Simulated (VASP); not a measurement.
# NaHF2 (R-3m) in VASP: relaxation of cell and atoms with r2SCAN

Aim: the relaxation of cell and atoms of NaHF2 with r2SCAN.

Everything below comes from runs of VASP 6.6.1. Logs are shortened: lines on timing, memory, paths and dates and some standing lists are left out, and cuts for length are marked.

## Step 1: The cell of the first run

It takes space group R-3m (No. 166, trigonal). The conventional cell has a = 3.514 Å, b = 3.514 Å, c = 13.896 Å, α = 90.00°, β = 90.00°, γ = 120.00°. Within 3.1 Å of Na (site symmetry -3m) lie 6 F at 2.34 Å and 6 H at 3.08 Å. H (site symmetry -3m) has 2 F at 1.15 Å within 1.5 Å. F (site symmetry 3m) has 1 H at 1.15 Å within 1.5 Å.

## Step 2: Relaxation of cell and atoms, r2SCAN

The input, POSCAR:

```
NaHF2
1.0
    1.7570982183      1.0144611293      4.6321605839
   -1.7570982183      1.0144611293      4.6321605839
    0.0000000000     -2.0289222587      4.6321605839
Na H F
1 1 2
Direct
    0.0000000000      0.0000000000      0.0000000000
    0.5000000000      0.5000000000      0.5000000000
    0.5825210716      0.5825210716      0.5825210716
    0.4174789284      0.4174789284      0.4174789284
```

The input, INCAR.step1:

```
SYSTEM = NaHF2
PREC     = Accurate       ! precision mode
ENCUT    = 970            ! plane-wave cutoff, eV
ISMEAR   = 0              ! smearing method
SIGMA    = 0.02           ! smearing width, eV
LREAL    = .FALSE.        ! projectors in reciprocal space
LASPH    = .TRUE.         ! aspherical terms in the spheres
NELM     = 120            ! most SCF steps
GGA      = PE             ! functional
ALGO     = Normal         ! electronic algorithm
EDIFF    = 1E-5           ! SCF threshold, eV
LWAVE    = .TRUE.         ! write WAVECAR
LCHARG   = .FALSE.        ! write CHGCAR
GGA_COMPAT= .FALSE.      
IBRION   = 2              ! ionic algorithm
ISIF     = 3              ! what is computed and relaxed
EDIFFG   = -0.005         ! ionic threshold
NELMIN   = 4            
NSW      = 100            ! ionic steps
```

The input, INCAR.step2:

```
SYSTEM = NaHF2
PREC     = Accurate       ! precision mode
ENCUT    = 970            ! plane-wave cutoff, eV
EDIFF    = 1E-7           ! SCF threshold, eV
ISMEAR   = 0              ! smearing method
SIGMA    = 0.02           ! smearing width, eV
LREAL    = .FALSE.        ! projectors in reciprocal space
LASPH    = .TRUE.         ! aspherical terms in the spheres
NELM     = 120            ! most SCF steps
ALGO     = Normal         ! electronic algorithm
ISIF     = 3              ! what is computed and relaxed
LWAVE    = .FALSE.        ! write WAVECAR
LCHARG   = .FALSE.        ! write CHGCAR
METAGGA  = R2SCAN         ! meta-GGA
LMIXTAU  = .TRUE.       
IBRION   = 2              ! ionic algorithm
NSW      = 70             ! ionic steps
EDIFFG   = -0.02          ! ionic threshold
ISTART   = 1            
GGA_COMPAT= .FALSE.      
NELMIN   = 4
```

The input, KPOINTS:

```
Automatic mesh
0
G
  9 9 9
  0 0 0
```

Potentials or basis: VASP PAW PBE potentials, release 64 (Na_sv, H, F).

Started as:

```bash
$ cat potpaw_PBE.64/Na_sv/POTCAR potpaw_PBE.64/H/POTCAR potpaw_PBE.64/F/POTCAR > POTCAR
$ cp INCAR.step1 INCAR
$ mpirun -np 1 vasp_std > vasp.out
$ cp INCAR.step2 INCAR
$ mpirun -np 1 vasp_std > vasp.out
```

OUTCAR:

```text
SYSTEM = NaHF2
   PREC = Accurate
   ENCUT = 970
   EDIFF = 1E-7
   ISMEAR = 0
   LREAL = .FALSE.
   LASPH = .TRUE.
   NELM = 120
   ISIF = 3
   METAGGA = R2SCAN
   IBRION = 2
   NSW = 70
   EDIFFG = -0.02
   ISTART = 1
   NELMIN = 4

 ion  position               nearest neighbor table
   1  0.000  0.000  0.000-
   2  0.500  0.500  0.500-   3 1.15   4 1.15
   3  0.583  0.583  0.583-   2 1.15
   4  0.417  0.417  0.417-   2 1.15

  LATTYP: Found a trigonal (rhomboedric) cell.
 ALAT       =     5.0570186085
 COS(alpha) =     0.7585467981

  Lattice vectors:

 A1 = (   1.7570982183,   1.0144611293,   4.6321605839)
 A2 = (  -1.7570982183,   1.0144611293,   4.6321605839)
 A3 = (   0.0000000000,  -2.0289222587,   4.6321605839)

Analysis of symmetry for initial positions (statically):
=====================================================================
 Subroutine PRICEL returns:
 Original cell was already a primitive cell.

 Routine SETGRP: Setting up the symmetry group for a
 trigonal (rhombohedral) supercell.

 Subroutine GETGRP returns: Found 12 space group operations
 (whereof 12 operations were pure point group operations)
 out of a pool of 12 trial point group operations.

The static configuration has the point symmetry D_3d.

Analysis of symmetry for dynamics (positions and initial velocities):
=====================================================================
 Subroutine PRICEL returns:
 Original cell was already a primitive cell.

 Routine SETGRP: Setting up the symmetry group for a
 trigonal (rhombohedral) supercell.

 Subroutine GETGRP returns: Found 12 space group operations
 (whereof 12 operations were pure point group operations)
 out of a pool of 12 trial point group operations.

The dynamic configuration has the point symmetry D_3d.

 Subroutine INISYM returns: Found 12 space group operations
 (whereof 12 operations are pure point group operations),
 and found     1 'primitive' translations

----------------------------------------------------------------------------------------

                                     Primitive cell

  volume of cell :      49.5412

  direct lattice vectors                    reciprocal lattice vectors
     1.757098218  1.014461129  4.632160584     0.284560075  0.164290836  0.071960660
    -1.757098218  1.014461129  4.632160584    -0.284560075  0.164290836  0.071960660
     0.000000000 -2.028922259  4.632160584     0.000000000 -0.328581671  0.071960660

  length of vectors
     5.057018608  5.057018608  5.057018609     0.336369219  0.336369219  0.336369219

  position of ions in fractional coordinates (direct lattice)
     0.000000000  0.000000000  0.000000000
     0.500000000  0.500000000  0.500000000
     0.582521072  0.582521072  0.582521072
     0.417478928  0.417478928  0.417478928

  ion indices of the primitive-cell ions
   primitive index   ion index
                 1           1
                 2           2
                 3           3
                 4           4

----------------------------------------------------------------------------------------

 KPOINTS: Automatic mesh

Automatic generation of k-mesh.
 Grid dimensions read from file:
 generate k-points for:    9    9    9

 Generating k-lattice:

  Cartesian coordinates                     Fractional coordinates (reciprocal lattice)
     0.031617786  0.018254537  0.007995629     0.111111111  0.000000000  0.000000000
    -0.031617786  0.018254537  0.007995629     0.000000000  0.111111111  0.000000000
     0.000000000 -0.036509075  0.007995629    -0.000000000 -0.000000000  0.111111111

  Length of vectors
     0.037374358  0.037374358  0.037374358

  Shift w.r.t. Gamma in fractional coordinates (k-lattice)
     0.000000000  0.000000000  0.000000000

 Subroutine IBZKPT returns following result:
 ===========================================

 Found     85 irreducible k-points:

 Following reciprocal coordinates:
            Coordinates               Weight
  0.000000  0.000000  0.000000      1.000000
  0.111111  0.000000 -0.000000      6.000000
  0.222222  0.000000 -0.000000      6.000000
  0.333333  0.000000  0.000000      6.000000
  0.444444  0.000000 -0.000000      6.000000
  0.111111  0.111111 -0.000000      6.000000
[... 16 lines left out ...]
 -0.333333  0.333333  0.000000      6.000000
  0.444444  0.444444  0.000000      6.000000
 [... further k-points ...]
   k-points           NKPTS =     85   k-points in BZ     NKDIM =     85   number of bands    NBANDS=     16
   number of dos      NEDOS =    301   number of ions     NIONS =      4
   total plane-waves  NPLWV = 157464
   dimension x,y,z NGX =    54 NGY =   54 NGZ =   54
   dimension x,y,z NGXF=   108 NGYF=  108 NGZF=  108
   ions per type =               1   1   2
   NGX,Y,Z   is equivalent  to a cutoff of  17.75, 17.75, 17.75 a.u.
   NGXF,Y,Z  is equivalent  to a cutoff of  35.50, 35.50, 35.50 a.u.
 SYSTEM =  NaHF2
   PREC   = accura    normal or accurate (medium, high low for compatibility)
   ISTART =      1    job   : 0-new  1-cont  2-samecut
   ICHARG =      0    charge: 1-file 2-atom 10-const
   ISPIN  =      1    spin polarized calculation?
   LNONCOLLINEAR =      F non collinear calculations
   LSORBIT =      F    spin-orbit coupling
   LASPH  =      T    aspherical Exc in radial PAW
   ENCUT  =  970.0 eV  71.29 Ry    8.44 a.u.  12.84 12.84 12.84*2*pi/ulx,y,z
   NELM   =    120;   NELMIN=  4; NELMDL=  0     # of ELM steps
   EDIFF  = 0.1E-06   stopping-criterion for ELM
   LREAL  =      F    real-space projection
   EDIFFG = -.2E-01   stopping-criterion for IOM
   NSW    =     70    number of steps for IOM
   IBRION =      2    ionic relax: 0-MD 1-quasi-New 2-CG
   NFREE  =      1    steps in history (QN), initial steepest desc. (CG)
   ISIF   =      3    stress and relaxation
   ISYM   =      2    0-nonsym 1-usesym 2-fastsym
   POTIM  = 0.5000    time-step for ionic-motion
   TEBEG  =    0.0;   TEEND  =   0.0 temperature during run
   PSTRESS=    0.0 pullay stress
   NELECT =      24.0000    total number of electrons
   NUPDOWN=      -1.0000    fix difference up-down
   EMIN   =  10.00;   EMAX   =-10.00  energy-range for DOS
   EFERMI =   0.00;   METHOD = LEGACY
   ISMEAR =     0;   SIGMA  =   0.02  broadening in eV -4-tet -1-fermi 0-gaus
   EFERMI_NEDOS =   21; number of points for ismear=-14 and -15
   IALGO  =     38    algorithm
   IMIX   =      4    mixing-type and parameters
     AMIX     =   0.40;   BMIX     =  1.00
     AMIX_MAG =   1.60;   BMIX_MAG =  1.00
  volume/ion in A,a.u.               =      12.39        83.58
  Fermi-wavevector in a.u.,A,eV,Ry     =   1.285750  2.429715 22.492507  1.653153
  Thomas-Fermi vector in A             =   2.417865
   LORBIT       =      0    0 simple, 1 ext, 2 COOP (PROOUT), +10 PAW based schemes
   METAGGA = R2SCAN    functional components
   LHFCALC =     F    Hartree Fock is set to
   AEXX    =    0.0000 exact exchange contribution
   IVDW    =     0    specifies the selected vdW correction
   LEPSILON=     F    determine dielectric tensor
   LRPA    =     F    only Hartree local field effects (RPA)
 conjugate gradient relaxation of ions
 non-spin polarized calculation
 Gauss-broadening in eV      SIGMA  =   0.02
  energy-cutoff  :      970.00
  volume of cell :       49.54
 maximum number of plane-waves:      3431
 NGX is ok and might be reduce to    54

--------------------------------------- Ionic step        1  -------------------------------------------

 number of electron      23.9999999 magnetization

 Free energy of the ion-electron system (eV)
  ---------------------------------------------------
  ext. energy  EPLUGINS =         0.00000000
  ---------------------------------------------------
  free energy    TOTEN  =       -22.74362065 eV

  energy without entropy =      -22.74362065  energy(sigma->0) =      -22.74362065

------------------------ aborting loop because EDIFF is reached ----------------------------------------

  FORCE on cell =-STRESS in cart. coord.  units (eV):
  Direction    XX          YY          ZZ          XY          YZ          ZX
  --------------------------------------------------------------------------------------
  -------------------------------------------------------------------------------------
  Total       -0.6641781     -0.6641781     -1.0344640      0.0000000      0.0000000     -0.0000000
  in kB      -21.4797301    -21.4797301    -33.4548933      0.0000000      0.0000000     -0.0000000
  external PRESSURE =     -25.4714512 kB  Pullay stress =       0.0000000 kB
[... 95 lines left out ...]
  FREE ENERGIE OF THE ION-ELECTRON SYSTEM (eV)
  ---------------------------------------------------
  free  energy   TOTEN  =       -22.7560229118 eV

  energy  without entropy=      -22.7560229118  energy(sigma->0) =      -22.75602291

[... ionic steps 4 to 7 ...]

--------------------------------------- Ionic step        8  -------------------------------------------

 number of electron      23.9999999 magnetization

------------------------ aborting loop because EDIFF is reached ----------------------------------------

  FORCE on cell =-STRESS in cart. coord.  units (eV):
  Direction    XX          YY          ZZ          XY          YZ          ZX
  --------------------------------------------------------------------------------------
  -------------------------------------------------------------------------------------
  Total       -0.0544975     -0.0544975     -0.0675782      0.0000000      0.0000000      0.0000000
  in kB       -1.8854369     -1.8854369     -2.3379856      0.0000000      0.0000000      0.0000000
  external PRESSURE =      -2.0362864 kB  Pullay stress =       0.0000000 kB
[... 61 lines left out ...]
  energy  without entropy=      -22.7700946392  energy(sigma->0) =      -22.77009464

--------------------------------------- Ionic step       10  -------------------------------------------

 number of electron      23.9999999 magnetization

 Free energy of the ion-electron system (eV)
  ---------------------------------------------------
  ext. energy  EPLUGINS =         0.00000000
  ---------------------------------------------------
  free energy    TOTEN  =       -22.77036876 eV

  energy without entropy =      -22.77036876  energy(sigma->0) =      -22.77036876

 E-fermi :  -4.0098     XC(G=0):  -8.6201

 val. band max:       -4.2202442076   @ k =   0.4444   0.4444   0.4444
 cond. band min:       3.5968013187   @ k =   0.0000   0.0000   0.0000
 fundamental gap:      7.8170455263
 Fermi energy:        -4.0097680403

 k-point     1 :       0.0000    0.0000    0.0000
  band No.  band energies     occupation
      1     -52.6087      2.00000
      2     -25.9048      2.00000
      3     -24.7302      2.00000
      4     -23.0081      2.00000
      5     -23.0081      2.00000
      6     -22.8757      2.00000
[... 8 lines left out ...]
     15      11.3983      0.00000
     16      14.5984      0.00000
[... 420 lines left out ...]
  band No.  band energies     occupation
      1     -52.6039      2.00000
      2     -25.7673      2.00000
      3     -24.8193      2.00000
      4     -23.0538      2.00000
      5     -23.0272      2.00000
      6     -22.8367      2.00000
[... 8 lines left out ...]
     15      10.3417      0.00000
     16      11.2690      0.00000

 [... further k-points ...]

------------------------ aborting loop because EDIFF is reached ----------------------------------------

  FORCE on cell =-STRESS in cart. coord.  units (eV):
  Direction    XX          YY          ZZ          XY          YZ          ZX
  --------------------------------------------------------------------------------------
  -------------------------------------------------------------------------------------
  Total       -0.0601546     -0.0601546      0.0127857     -0.0000000     -0.0000000      0.0000000
  in kB       -2.0817166     -2.0817166      0.4424634     -0.0000000     -0.0000000      0.0000000
  external PRESSURE =      -1.2403233 kB  Pullay stress =       0.0000000 kB
[... 19 lines left out ...]
  FREE ENERGIE OF THE ION-ELECTRON SYSTEM (eV)
  ---------------------------------------------------
  free  energy   TOTEN  =       -22.7703687599 eV

  energy  without entropy=      -22.7703687599  energy(sigma->0) =      -22.77036876

 reached required accuracy - stopping structural energy minimisation
```

Run time: 2.1 h. Hardware: 1 thread of Intel Xeon Platinum 8559C (Emerald Rapids), shared host; peak memory 0.55 GiB.

Results:

```yaml
Free_energy: -22.7704 eV
Relaxed_volume: 11.57 Å³/atom
Relaxed_cell: a = 4.973 Å, b = 4.973 Å, c = 4.973 Å, α = 40.25°, β = 40.25°, γ = 40.25°
Space_group_after_relaxing_to_0.1_Å: R-3m (No. 166)
Energy_gained_by_relaxing: 6.7 meV/atom
Ionic_steps: 10
Pressure_after_relaxing: -0.1 GPa
Largest_force_after_relaxing: 0.010 eV/Å
Band_gap_on_the_k_mesh: 7.82 eV (least direct gap 7.91 eV)
```

Forces on the atoms (eV/Å):
```
Na   0.000  0.000  0.000
H    0.000  0.000  0.000
F    0.000  0.000 -0.010
F    0.000  0.000  0.010
```

Step by step:
| step | energy change (eV) | largest force (eV/Å) | pressure (GPa) | volume (Å³) |
| --- | --- | --- | --- | --- |
| 1 | 0.0000 | 0.1007 | -2.55 | 49.54 |
| 2 | -0.0124 | 0.3819 | -0.70 | 48.14 |
| 3 | -0.0124 | 0.3775 | -0.71 | 48.15 |
| 4 | -0.0225 | 0.1838 | -0.37 | 47.18 |
| 5 | -0.0259 | 0.0090 | 0.06 | 46.24 |
| 6 | -0.0259 | 0.0168 | 0.07 | 46.21 |
| 7 | -0.0261 | 0.0370 | -0.02 | 46.24 |
| 8 | -0.0263 | 0.0750 | -0.20 | 46.31 |
| 9 | -0.0265 | 0.0587 | -0.19 | 46.31 |
| 10 | -0.0267 | 0.0098 | -0.12 | 46.30 |

Final structure:
```yaml
crystal:
  lattice:
    - [1.71129, 0.98801, 4.56373]
    - [-1.71129, 0.98801, 4.56373]
    - [0.00000, -1.97603, 4.56373]
  atoms:
    - { symbol: Na, position: [0.00000, 0.00000, 0.00000] }
    - { symbol: H, position: [0.50000, 0.50000, 0.50000] }
    - { symbol: F, position: [0.58304, 0.58304, 0.58304] }
    - { symbol: F, position: [0.41696, 0.41696, 0.41696] }
```

Levels at points of the mesh, in eV from the valence-band top:
```
           k point  band 8  band 9  band 10  band 11  band 12  band 13  band 14  band 15  band 16
(0.00, 0.00, 0.00)   -0.50   -0.50    -0.24    -0.24    -0.09     7.82    14.36    15.62    18.82
```

Caveat: the PAW data sets were made with another functional, which shifts forces and pressure a little. A k mesh can miss the band edges.
